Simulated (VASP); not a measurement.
## Si4BW: single point with PBE

Si4BW:

```
Si B W
1.0
     5.57156    0.00000    0.00000
     0.00000    5.57156    0.00000
     0.00000    0.00000    3.04462
Si B W
4 1 1
Direct
  0.25173 0.25173 0.00000
  0.74827 0.74827 0.00000
  0.74827 0.25173 0.00000
  0.25173 0.74827 0.00000
  0.50000 0.50000 0.00000
  0.00000 0.00000 0.50000
```

The cell was generated, and may not be a known phase.

```yaml
Program: VASP 6.6.1
Task: single point
Functional: PBE
Potentials_or_basis: VASP PAW PBE potentials, release 64 (Si, B, W_sv)
Cutoff: 520 eV
k_mesh: 8 × 8 × 12
Occupations: gaussian, width 0.1 eV
Spin: no spin polarisation
Dipole_correction: no
Further_INCAR_settings: ALGO = Normal; EDIFF = 1e-06; NBANDS = 26
```

```
Pressure               : 0.0 GPa
Largest force          : 0.031 eV/Å
Band gap on the k mesh : zero (an odd number of electrons rules out a gap without spin polarisation)
```

Forces in eV/Å, atoms in the order of the input:
```
Si   0.022  0.022  0.000
Si  -0.022 -0.022  0.000
Si  -0.022  0.022  0.000
Si   0.022 -0.022  0.000
B    0.000  0.000  0.000
W    0.000  0.000  0.000
```

Stress tensor (GPa, compression positive):
```
-0.02  0.00  0.00
 0.00 -0.02  0.00
 0.00  0.00  0.12
```

Levels at points of the mesh, in eV from the Fermi level:
```tsv
k point	band 13	band 14	band 15	band 16	band 17	band 18	band 19	band 20
(0.00, 0.00, 0.00)	-3.33	-0.44	-0.44	0.82	0.92	1.88	2.02	3.19
(0.50, 0.00, 0.00)	-2.25	-1.68	-0.69	-0.40	1.52	1.60	2.50	3.60
(0.50, 0.50, 0.00)	-2.99	-0.55	-0.52	-0.52	0.66	0.66	1.17	2.42
(0.00, 0.00, 0.50)	-3.03	-2.36	-2.36	-1.92	-1.76	-1.16	2.24	4.17
(0.50, 0.00, 0.50)	-3.57	-1.34	-0.78	-0.68	-0.55	0.26	1.49	1.56
(0.50, 0.50, 0.50)	-3.17	-3.17	-1.27	-0.30	0.03	0.94	0.97	1.64
```

Wall time 2.2 min on 1 thread of Intel(R) Xeon(R) Platinum 8488C (Sapphire Rapids), on a shared host, peak memory 0.36 GiB.

Caveat: spin-orbit coupling is left out, which moves the levels of the heavy elements; an odd number of electrons without spin polarisation forces a metal; a magnetic or distorted state may lie lower.
